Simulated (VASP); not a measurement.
Input of a VASP 6.6.1 run:

Contents of INCAR:

```
SYSTEM = Cd3Hg2Te5
  PREC = Accurate
  ENCUT = 550
  EDIFF = 1E-6
  ISMEAR = 0
  SIGMA = 0.1
  LREAL = .False.
  LASPH = .True.
  NELM = 120
  ALGO = Normal
  ISIF = 2
  LWAVE = .False.
  LCHARG = .False.
  GGA = PE
  NBANDS = 56
  GGA_COMPAT = .False.
  KPAR = 8
```

Contents of KPOINTS:

```
Automatic mesh
0
Gamma
  6 6 6
  0 0 0
```

POSCAR

```
Cd3Hg2Te5
1.0
   -2.3465823000      2.3465823000     16.5662590000
    2.3465823000     -2.3465823000     16.5662590000
    2.3465823000      2.3465823000    -16.5662590000
Cd Hg Te
3 2 5
Direct
    0.5996120000      0.5996120000      0.0000000000
    0.4003880000      0.4003880000      0.0000000000
    0.0000000000      0.0000000000      0.0000000000
    0.1997570000      0.1997570000      0.0000000000
    0.8002430000      0.8002430000      0.0000000000
    0.1493410000      0.6493410000      0.5000000000
    0.7500000000      0.2500000000      0.5000000000
    0.3506590000      0.8506590000      0.5000000000
    0.9502050000      0.4502050000      0.5000000000
    0.5497950000      0.0497950000      0.5000000000
```

Potentials or basis: VASP PAW PBE potentials, release 64 (Cd, Hg, Te).

Command:

```sh
$ cat potpaw_PBE.64/Cd/POTCAR potpaw_PBE.64/Hg/POTCAR potpaw_PBE.64/Te/POTCAR > POTCAR
$ mpirun -np 8 vasp_std > vasp.out
```

What does it give for the band gap on the k mesh?

Zero (filled and empty bands touch).

Predict the pressure.

0.1 GPa.

Forces on the atoms (eV/Å):
```
Cd   0.000  0.000  0.003
Cd   0.000  0.000 -0.003
Cd   0.000  0.000  0.000
Hg   0.000  0.000  0.002
Hg   0.000  0.000 -0.002
Te   0.000  0.000  0.000
Te   0.000  0.000  0.000
Te   0.000  0.000  0.000
Te   0.000  0.000  0.000
Te   0.000  0.000  0.000
```

Caveat: semilocal functionals underestimate gaps, and a narrow one can read as zero; spin-orbit coupling is left out, which moves the levels of the heavy elements.

Time and hardware: the PBE single point behind this (10 atoms in its input) took 30 min (wall time) on 8 MPI ranks of Intel Xeon Platinum 8259CL (Skylake/Cascade Lake). The host was shared with other jobs, which can slow a run.
